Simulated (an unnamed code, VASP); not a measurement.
GaBiO2 in VASP and in the unnamed code

The input POSCAR:

```
GaBiO2
1.0
    3.2908077836      0.0000000000      0.0000000000
   -1.6454038918      2.8499231395      0.0000000000
    0.0000000000      0.0000000000      7.0092914339
Ga Bi O
1 1 2
Direct
    0.0000000000      0.0000000000      0.9774219730
    0.6666666667      0.3333333333      0.4791467341
    0.6666666667      0.3333333333      0.0636544676
    0.0000000000      0.0000000000      0.7157778153
```

Contents of INCAR.step1:

```
SYSTEM = GaBiO2
PREC = Accurate
ENCUT = 660
ISMEAR = 0
SIGMA = 0.1
LREAL = .False.
LASPH = .True.
NELM = 120
NBANDS = 28
GGA = PE
ALGO = Normal
EDIFF = 1E-5
LWAVE = .True.
LCHARG = .False.
GGA_COMPAT = .False.
```

INCAR.step2

```
SYSTEM = GaBiO2
PREC = Accurate
ENCUT = 660
EDIFF = 1E-6
ISMEAR = 0
SIGMA = 0.1
LREAL = .False.
LASPH = .True.
NELM = 120
ALGO = Normal
ISIF = 2
LWAVE = .False.
LCHARG = .False.
METAGGA = R2SCAN
LMIXTAU = .True.
NBANDS = 28
ISTART = 1
GGA_COMPAT = .False.
```

KPOINTS

```
regular mesh
0
Gamma
  12 12 6
  0 0 0
```

Input for the unnamed code:

```yaml
crystal:
  lattice:
    - [3.2908077836, 0.0, 0.0]
    - [-1.6454038918, 2.8499231395, 0.0]
    - [0.0, 0.0, 7.0092914339]
  atoms:
    - { symbol: Ga, position: [0.0, 0.0, 0.977421973] }
    - { symbol: Bi, position: [0.6666666667, 0.3333333333, 0.4791467341] }
    - { symbol: O, position: [0.6666666667, 0.3333333333, 0.0636544676] }
    - { symbol: O, position: [0.0, 0.0, 0.7157778153] }
basis:
  ecutwfc: 500
kpoints:
  mp_grid: { grid: [12, 12, 6] }
hamiltonian:
  xc: r2scan
scf:
  occupations: { method: gaussian, width: 0.1 }
output:
  forces: true
  stress: true
  eigenvalues: true
```

Alike in both runs: task single point; functional r2SCAN; k mesh 12 × 12 × 6; occupations gaussian, width 0.1 eV; no spin polarisation.

|  | VASP | unnamed code |
| --- | --- | --- |
| version | VASP 6.6.1 | unnamed code |
| potentials or method | VASP PAW PBE potentials, release 64 (Ga_d, Bi_d, O) | scalar-relativistic, plane waves, PAW |
| plane-wave cutoff (eV) | 660 | 500 |
| valence electrons in the cell | 40 | 40 |

|  | VASP | unnamed code | unnamed code less VASP |
| --- | --- | --- | --- |
| gap on the k mesh at the Fermi level (eV) | none | none | - |
| pressure (GPa) | -3.8 | -4.2 | -0.46 |
| traceless stress, the component that is largest in VASP (GPa) | 0.21 | 0.00 | -0.208 |
| rms of the force components (eV/Å) | 0.128 | 0.178 | +0.0497 |

VASP's potentials were made for PBE, not for r2SCAN. Atom by atom the forces differ by 0.051 eV/Å (rms over components). A gap of «none» marks a metal or a gap that the smearing closes.

Spin-orbit coupling is off throughout.

Run times:

|  | VASP | unnamed code |
| --- | --- | --- |
| wall time | not given | 35 s |
| run on | 1 core | 1 thread |
| processor | Intel Xeon 8259CL | AMD EPYC 7R43 (Zen 3) |
| launch command | `mpirun -np 1 vasp_std > vasp.out` | `dft run input.yaml --threads 1 --pin off --max-ram 2560MiB --backend cpu --events-out ev --progress --plain --runs-dir out` |

Each run was timed once on a host shared with other jobs, which can slow it. A time includes anything else that the run computed. The unnamed code was a development build. These times show the scale of the cost.
